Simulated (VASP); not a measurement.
# Al2Pt (Fm-3m) in VASP: notebook

Runs on Al2Pt. Level: PBE+D3(BJ). Tasks: relaxation of cell and atoms, single point.

Everything below comes from runs of VASP 6.6.1. Logs are shortened: lines on timing, memory, paths and dates and some standing lists are left out, and cuts for length are marked.

### Step 1. The cell of the first run

The structure is cubic, space group Fm-3m (No. 225). The conventional cell has a = 5.910 Å, b = 5.910 Å, c = 5.910 Å, α = 90.00°, β = 90.00°, γ = 90.00°. Al (site symmetry -43m) has 4 Pt at 2.56 Å and 6 Al at 2.96 Å within 3.4 Å. Within 3.4 Å of Pt (site symmetry m-3m) lie 8 Al at 2.56 Å.

### Step 2. Relaxation of cell and atoms, PBE+D3(BJ)

File INCAR:

```
SYSTEM = Al2Pt
PREC     = Accurate       ! precision mode
ENCUT    = 500            ! plane-wave cutoff, eV
EDIFF    = 1E-7           ! SCF threshold, eV
ISMEAR   = 0              ! smearing method
SIGMA    = 0.1            ! smearing width, eV
LREAL    = .False.        ! projectors in reciprocal space
LASPH    = .True.         ! aspherical terms in the spheres
NELM     = 120            ! most SCF steps
ALGO     = Normal         ! electronic algorithm
ISIF     = 3              ! what is computed and relaxed
LWAVE    = .False.        ! write WAVECAR
LCHARG   = .False.        ! write CHGCAR
GGA      = PE             ! functional
IVDW     = 12             ! dispersion correction
IBRION   = 2              ! ionic algorithm
NSW      = 100            ! ionic steps
EDIFFG   = -0.005         ! ionic threshold
GGA_COMPAT= .False.      
NELMIN   = 4
```

File KPOINTS:

```
regular mesh
0
Gamma
  12 12 12
  0 0 0
```

File POSCAR:

```
Al2Pt
1.0
    0.0000000000      2.9550000000      2.9550000000
    2.9550000000      0.0000000000      2.9550000000
    2.9550000000      2.9550000000      0.0000000000
Al Pt
2 1
Direct
    0.2500000000      0.2500000000      0.2500000000
    0.7500000000      0.7500000000      0.7500000000
    0.0000000000      0.0000000000      0.0000000000
```

Potentials or basis: VASP PAW PBE potentials, release 64 (Al, Pt).

Run with:

```
> cat potpaw_PBE.64/Al/POTCAR potpaw_PBE.64/Pt/POTCAR > POTCAR
> mpirun -np 1 vasp_std > vasp.out
```

OUTCAR:

```text
SYSTEM = Al2Pt
   PREC = Accurate
   ENCUT = 500
   EDIFF = 1E-7
   ISMEAR = 0
   LREAL = .False.
   LASPH = .True.
   NELM = 120
   ISIF = 3
   GGA = PE
   IVDW = 12
   IBRION = 2
   NSW = 100
   EDIFFG = -0.005
   NELMIN = 4
 IVDW          = 12

 ion  position               nearest neighbor table
   1  0.250  0.250  0.250-   3 2.56   3 2.56   3 2.56   3 2.56   2 2.96   2 2.96   2 2.96   2 2.96
                             2 2.96   2 2.96
   2  0.750  0.750  0.750-   3 2.56   3 2.56   3 2.56   3 2.56   1 2.96   1 2.96   1 2.96   1 2.96
                             1 2.96   1 2.96
   3  0.000  0.000  0.000-   2 2.56   2 2.56   2 2.56   1 2.56   2 2.56   1 2.56   1 2.56   1 2.56

  LATTYP: Found a face centered cubic cell.
 ALAT       =     5.9100000000

  Lattice vectors:

 A1 = (   0.0000000000,   2.9550000000,   2.9550000000)
 A2 = (   2.9550000000,   0.0000000000,   2.9550000000)
 A3 = (   2.9550000000,   2.9550000000,   0.0000000000)

Analysis of symmetry for initial positions (statically):
=====================================================================
 Subroutine PRICEL returns:
 Original cell was already a primitive cell.

 Routine SETGRP: Setting up the symmetry group for a
 face centered cubic supercell.

 Subroutine GETGRP returns: Found 48 space group operations
 (whereof 48 operations were pure point group operations)
 out of a pool of 48 trial point group operations.

The static configuration has the point symmetry O_h .

Analysis of symmetry for dynamics (positions and initial velocities):
=====================================================================
 Subroutine PRICEL returns:
 Original cell was already a primitive cell.

 Routine SETGRP: Setting up the symmetry group for a
 face centered cubic supercell.

 Subroutine GETGRP returns: Found 48 space group operations
 (whereof 48 operations were pure point group operations)
 out of a pool of 48 trial point group operations.

The dynamic configuration has the point symmetry O_h .

 Subroutine INISYM returns: Found 48 space group operations
 (whereof 48 operations are pure point group operations),
 and found     1 'primitive' translations

----------------------------------------------------------------------------------------

                                     Primitive cell

  volume of cell :      51.6063

  direct lattice vectors                    reciprocal lattice vectors
     0.000000000  2.955000000  2.955000000    -0.169204738  0.169204738  0.169204738
     2.955000000  0.000000000  2.955000000     0.169204738 -0.169204738  0.169204738
     2.955000000  2.955000000  0.000000000     0.169204738  0.169204738 -0.169204738

  length of vectors
     4.179001077  4.179001077  4.179001077     0.293071203  0.293071203  0.293071203

  position of ions in fractional coordinates (direct lattice)
     0.250000000  0.250000000  0.250000000
     0.750000000  0.750000000  0.750000000
     0.000000000  0.000000000  0.000000000

  ion indices of the primitive-cell ions
   primitive index   ion index
                 1           1
                 2           2
                 3           3

----------------------------------------------------------------------------------------

 KPOINTS: regular mesh

Automatic generation of k-mesh.
 Grid dimensions read from file:
 generate k-points for:   12   12   12

 Generating k-lattice:

  Cartesian coordinates                     Fractional coordinates (reciprocal lattice)
    -0.014100395  0.014100395  0.014100395     0.083333333  0.000000000  0.000000000
     0.014100395 -0.014100395  0.014100395     0.000000000  0.083333333  0.000000000
     0.014100395  0.014100395 -0.014100395     0.000000000  0.000000000  0.083333333

  Length of vectors
     0.024422600  0.024422600  0.024422600

  Shift w.r.t. Gamma in fractional coordinates (k-lattice)
     0.000000000  0.000000000  0.000000000

 Subroutine IBZKPT returns following result:
 ===========================================

 Found     72 irreducible k-points:

 Following reciprocal coordinates:
            Coordinates               Weight
  0.000000  0.000000  0.000000      1.000000
  0.083333  0.000000  0.000000      8.000000
  0.166667  0.000000  0.000000      8.000000
  0.250000  0.000000  0.000000      8.000000
  0.333333  0.000000  0.000000      8.000000
  0.416667  0.000000  0.000000      8.000000
[... 16 lines left out ...]
  0.500000  0.166667  0.000000     24.000000
 -0.416667  0.166667  0.000000     24.000000
 [... further k-points ...]
   k-points           NKPTS =     72   k-points in BZ     NKDIM =     72   number of bands    NBANDS=     12
   number of dos      NEDOS =    301   number of ions     NIONS =      3
   total plane-waves  NPLWV =  27000
   dimension x,y,z NGX =    30 NGY =   30 NGZ =   30
   dimension x,y,z NGXF=    60 NGYF=   60 NGZF=   60
   ions per type =               2   1
   NGX,Y,Z   is equivalent  to a cutoff of  11.93, 11.93, 11.93 a.u.
   NGXF,Y,Z  is equivalent  to a cutoff of  23.87, 23.87, 23.87 a.u.
 SYSTEM =  Al2Pt
   PREC   = accura    normal or accurate (medium, high low for compatibility)
   ISTART =      0    job   : 0-new  1-cont  2-samecut
   ICHARG =      2    charge: 1-file 2-atom 10-const
   ISPIN  =      1    spin polarized calculation?
   LNONCOLLINEAR =      F non collinear calculations
   LSORBIT =      F    spin-orbit coupling
   LASPH  =      T    aspherical Exc in radial PAW
   ENCUT  =  500.0 eV  36.75 Ry    6.06 a.u.   7.62  7.62  7.62*2*pi/ulx,y,z
   NELM   =    120;   NELMIN=  4; NELMDL= -5     # of ELM steps
   EDIFF  = 0.1E-06   stopping-criterion for ELM
   LREAL  =      F    real-space projection
   EDIFFG = -.5E-02   stopping-criterion for IOM
   NSW    =    100    number of steps for IOM
   IBRION =      2    ionic relax: 0-MD 1-quasi-New 2-CG
   NFREE  =      1    steps in history (QN), initial steepest desc. (CG)
   ISIF   =      3    stress and relaxation
   ISYM   =      2    0-nonsym 1-usesym 2-fastsym
   POTIM  = 0.5000    time-step for ionic-motion
   TEBEG  =    0.0;   TEEND  =   0.0 temperature during run
   PSTRESS=    0.0 pullay stress
   NELECT =      16.0000    total number of electrons
   NUPDOWN=      -1.0000    fix difference up-down
   EMIN   =  10.00;   EMAX   =-10.00  energy-range for DOS
   EFERMI =   0.00;   METHOD = LEGACY
   ISMEAR =     0;   SIGMA  =   0.10  broadening in eV -4-tet -1-fermi 0-gaus
   EFERMI_NEDOS =   21; number of points for ismear=-14 and -15
   IALGO  =     38    algorithm
   IMIX   =      4    mixing-type and parameters
     AMIX     =   0.40;   BMIX     =  1.00
     AMIX_MAG =   1.60;   BMIX_MAG =  1.00
  volume/ion in A,a.u.               =      17.20       116.09
  Fermi-wavevector in a.u.,A,eV,Ry     =   1.108019  2.093853 16.703966  1.227707
  Thomas-Fermi vector in A             =   2.244541
   LORBIT       =      0    0 simple, 1 ext, 2 COOP (PROOUT), +10 PAW based schemes
   GGA     = PE    functional components
   LHFCALC =     F    Hartree Fock is set to
   AEXX    =    0.0000 exact exchange contribution
   IVDW    =    12    specifies the selected vdW correction
   LEPSILON=     F    determine dielectric tensor
   LRPA    =     F    only Hartree local field effects (RPA)
 conjugate gradient relaxation of ions
 non-spin polarized calculation
 Gauss-broadening in eV      SIGMA  =   0.10
  energy-cutoff  :      500.00
  volume of cell :       51.61
 maximum number of plane-waves:      1363
   NGX = 15   NGY = 15   NGZ = 15

--------------------------------------- Ionic step        1  -------------------------------------------

 number of electron      16.0000002 magnetization

 Free energy of the ion-electron system (eV)
  ---------------------------------------------------
  ext. energy  EPLUGINS =         0.00000000
  ---------------------------------------------------
  free energy    TOTEN  =       -16.24945508 eV

  energy without entropy =      -16.24368794  energy(sigma->0) =      -16.24657151

------------------------ aborting loop because EDIFF is reached ----------------------------------------

 Edisp (eV)   -1.28345

 E8    (eV) :    -0.5837

  FORCE on cell =-STRESS in cart. coord.  units (eV):
  Direction    XX          YY          ZZ          XY          YZ          ZX
  --------------------------------------------------------------------------------------
  -------------------------------------------------------------------------------------
  Total      -0.61134    -0.61134    -0.61134     0.00000     0.00000     0.00000
  in kB     -18.97979   -18.97979   -18.97979     0.00000     0.00000     0.00000
  external pressure =      -18.98 kB  Pullay stress =        0.00 kB
[... 63 lines left out ...]
  energy  without entropy=      -17.5260024923  energy(sigma->0) =      -17.52883245

--------------------------------------- Ionic step        3  -------------------------------------------

 number of electron      16.0000001 magnetization

 Free energy of the ion-electron system (eV)
  ---------------------------------------------------
  ext. energy  EPLUGINS =         0.00000000
  ---------------------------------------------------
  free energy    TOTEN  =       -16.23473268 eV

  energy without entropy =      -16.22901674  energy(sigma->0) =      -16.23187471

 E-fermi :   8.0943     XC(G=0): -10.7622

 val. band max:        8.0868141660   @ k =   0.2500   0.2500   0.0000
 cond. band min:       8.1167696601   @ k =  -0.4167   0.2500   0.0000
 fundamental gap:      0.0299554942
 Fermi energy:         8.0942641135

 k-point     1 :       0.0000    0.0000    0.0000
  band No.  band energies     occupation
      1      -2.2615      2.00000
      2       2.9379      2.00000
      3       2.9379      2.00000
      4       2.9379      2.00000
      5       4.3098      2.00000
      6       4.3098      2.00000
      7      11.1302      0.00000
      8      11.8994      0.00000
      9      11.8994      0.00000
     10      11.8994      0.00000
     11      13.5555      0.00000
     12      13.5555      0.00000
[... 331 lines left out ...]
 k-point    24 :      -0.4167    0.1667    0.0000
  band No.  band energies     occupation
      1       0.4051      2.00000
      2       1.9472      2.00000
      3       3.1524      2.00000
      4       3.4733      2.00000
      5       4.0870      2.00000
      6       4.4107      2.00000
      7       4.8018      2.00000
      8       7.5801      2.00000
      9       8.7247      0.00000
     10      11.6188      0.00000
     11      13.7572      0.00000
     12      14.1729      0.00000

 [... further k-points ...]

------------------------ aborting loop because EDIFF is reached ----------------------------------------

 Edisp (eV)   -1.30248

 E8    (eV) :    -0.5925

  FORCE on cell =-STRESS in cart. coord.  units (eV):
  Direction    XX          YY          ZZ          XY          YZ          ZX
  --------------------------------------------------------------------------------------
  -------------------------------------------------------------------------------------
  Total      -0.00263    -0.00263    -0.00263    -0.00000     0.00000     0.00000
  in kB      -0.08264    -0.08264    -0.08264    -0.00000     0.00000     0.00000
  external pressure =       -0.08 kB  Pullay stress =        0.00 kB
[... 18 lines left out ...]
  FREE ENERGIE OF THE ION-ELECTRON SYSTEM (eV)
  ---------------------------------------------------
  free  energy   TOTEN  =       -17.5372167780 eV

  energy  without entropy=      -17.5315008405  energy(sigma->0) =      -17.53435881

 reached required accuracy - stopping structural energy minimisation
```

Wall time 73 s (1 thread of Intel Xeon (Emerald Rapids), shared host); peak memory 0.22 GiB.

What came out:

| Property | Result |
| --- | --- |
| Free energy | -17.5372 eV |
| Relaxed volume | 16.96 Å³/atom |
| Relaxed cell | a = 4.160 Å, b = 4.160 Å, c = 4.160 Å, α = 60.00°, β = 60.00°, γ = 60.00° |
| Space group after relaxing (to 0.1 Å) | Fm-3m (No. 225) |
| Energy gained by relaxing | 1.4 meV/atom |
| Ionic steps | 3 |
| Pressure after relaxing | 0.0 GPa |
| Band gap on the k mesh | zero (bands 8 and 9 overlap by 5.46 eV) |
| Dispersion energy per atom | -0.434 eV |

Step by step:
| step | energy change (eV) | largest force (eV/Å) | pressure (GPa) | volume (Å³) |
| --- | --- | --- | --- | --- |
| 1 | 0.0000 | 0.0000 | -1.90 | 51.61 |
| 2 | 0.0012 | 0.0000 | 2.29 | 50.10 |
| 3 | -0.0043 | 0.0000 | -0.01 | 50.89 |

Final structure:
```xyz
3
Lattice="0.0000 2.9413 2.9413 2.9413 0.0000 2.9413 2.9413 2.9413 0.0000" Properties=species:S:1:pos:R:3 pbc="T T T"
Al    1.4706    1.4706    1.4706
Al    4.4119    4.4119    4.4119
Pt    0.0000    0.0000    0.0000
```

Levels at points of the mesh, in eV from the Fermi level:
| k point | band 6 | band 7 | band 8 | band 9 | band 10 | band 11 |
| --- | --- | --- | --- | --- | --- | --- |
| (0.00, 0.00, 0.00) | -3.78 | 3.04 | 3.81 | 3.81 | 3.81 | 5.46 |
| (0.50, 0.00, 0.00) | -3.55 | -3.55 | 0.99 | 0.99 | 3.77 | 5.19 |
| (0.50, 0.50, 0.00) | -3.49 | -3.27 | -1.66 | -1.66 | 3.21 | 3.38 |

Caveat: spin-orbit coupling is left out, which moves the levels of the heavy elements.

### Step 3. Single point, PBE+D3(BJ)

File INCAR:

```
SYSTEM = Al2Pt
PREC = Accurate ; ENCUT = 500
EDIFF = 1E-6 ; ISMEAR = 0
SIGMA = 0.1 ; LREAL = .FALSE.
LASPH = .TRUE. ; NELM = 120
ALGO = Normal ; ISIF = 2
LWAVE = .FALSE. ; LCHARG = .TRUE.
GGA = PE ; IVDW = 12
LELF = .TRUE. ; LVHAR = .TRUE.
NBANDS = 15 ; GGA_COMPAT = .FALSE.
```

File KPOINTS:

```
Automatic mesh
0
G
  6 6 6
  0 0 0
```

POSCAR is that of step 2.

Potentials or basis: VASP PAW PBE potentials, release 64 (Al, Pt).

Run with:

```
> cat potpaw_PBE.64/Al/POTCAR potpaw_PBE.64/Pt/POTCAR > POTCAR
> mpirun -np 1 vasp_std > vasp.out
```

It took 12 s on 1 thread of Intel Xeon (Emerald Rapids), shared host; peak memory 0.18 GiB.

Results (log left out):

```
Free energy                : -17.5471 eV
Pressure                   : -2.0 GPa
Band gap on the k mesh     : zero (bands 8 and 9 overlap by 5.43 eV)
Dispersion energy per atom : -0.428 eV
```

Levels at points of the mesh, in eV from the Fermi level:
| k point | band 4 | band 5 | band 6 | band 7 | band 8 | band 9 | band 10 | band 11 | band 12 | band 13 |
| --- | --- | --- | --- | --- | --- | --- | --- | --- | --- | --- |
| (0.00, 0.00, 0.00) | -5.08 | -3.73 | -3.73 | 2.94 | 3.80 | 3.80 | 3.80 | 5.38 | 5.38 | 5.38 |
| (0.50, 0.00, 0.00) | -4.76 | -3.74 | -3.51 | -3.51 | 0.99 | 0.99 | 3.75 | 5.13 | 5.13 | 5.35 |
| (0.50, 0.50, 0.00) | -3.81 | -3.81 | -3.44 | -3.23 | -1.63 | -1.63 | 3.12 | 3.36 | 8.05 | 10.75 |

Caveat: spin-orbit coupling is left out, which moves the levels of the heavy elements.

### Step 4. Single point, PBE+D3(BJ)

This run uses another cell than the first one, of 16.99 Å³/atom.

File INCAR:

```
PREC = Accurate
ENCUT = 500
EDIFF = 1E-6
ISMEAR = 0
SIGMA = 0.1
LREAL = False
LASPH = True
NELM = 120
ALGO = Normal
ISIF = 2
LWAVE = False
LCHARG = False
GGA = PE
IVDW = 12
NBANDS = 15
GGA_COMPAT = False
```

File KPOINTS:

```
regular mesh
0
Gamma
  12 12 12
```

File POSCAR:

```
Al2Pt
1.0
    0.0000000000      2.9425404596      2.9425404596
    2.9425404596      0.0000000000      2.9425404596
    2.9425404596      2.9425404596      0.0000000000
Al Pt
2 1
Direct
    0.2500000000      0.2500000000      0.2500000000
    0.7500000000      0.7500000000      0.7500000000
    0.0000000000      0.0000000000      0.0000000000
```

Run with:

```
> cat potpaw_PBE.64/Al/POTCAR potpaw_PBE.64/Pt/POTCAR > POTCAR
> mpirun -np 1 vasp_std > vasp.out
```

Run time: 44 s. Hardware: 1 thread of Intel Xeon 8481C, shared host; peak memory 0.21 GiB.

Results (log left out):

* Free energy: -17.5370 eV
* Pressure: -0.2 GPa
* Band gap on the k mesh: zero (bands 8 and 9 overlap by 5.46 eV)
* Dispersion energy per atom: -0.434 eV

Levels at points of the mesh, in eV from the Fermi level:
```
           k point  band 6  band 7  band 8  band 9  band 10  band 11
(0.00, 0.00, 0.00)   -3.78    3.03    3.80    3.80     3.80     5.45
(0.50, 0.00, 0.00)   -3.55   -3.55    0.99    0.99     3.77     5.18
(0.50, 0.50, 0.00)   -3.48   -3.27   -1.66   -1.66     3.20     3.37
```

Caveat: spin-orbit coupling is left out, which moves the levels of the heavy elements.

### Step 5. Overview

| task | cell | k mesh | gap on the mesh (eV) | pressure (GPa) |
| --- | --- | --- | --- | --- |
| relaxation of cell and atoms | relaxed from a = 4.179 Å, angles 60.0°, 3 atoms | 12 × 12 × 12 | none | 0.0 |
| single point | a = 4.179 Å, angles 60.0°, 3 atoms | 6 × 6 × 6 | none | -2.0 |
| single point | a = 4.161 Å, angles 60.0°, 3 atoms | 12 × 12 × 12 | none | -0.2 |

Alike in all rows: level PBE+D3(BJ); potentials or basis VASP PAW PBE potentials, release 64 (Al, Pt); no spin polarisation; cutoff (eV) 500; smearing gaussian 0.1 eV.

Caveats: spin-orbit coupling is left out, which moves the levels of the heavy elements.

Total energies depend on the potentials used, so only differences within one code and one set of settings carry meaning.

The gap in the log of VASP goes by the Fermi energy; the results here count the filled bands.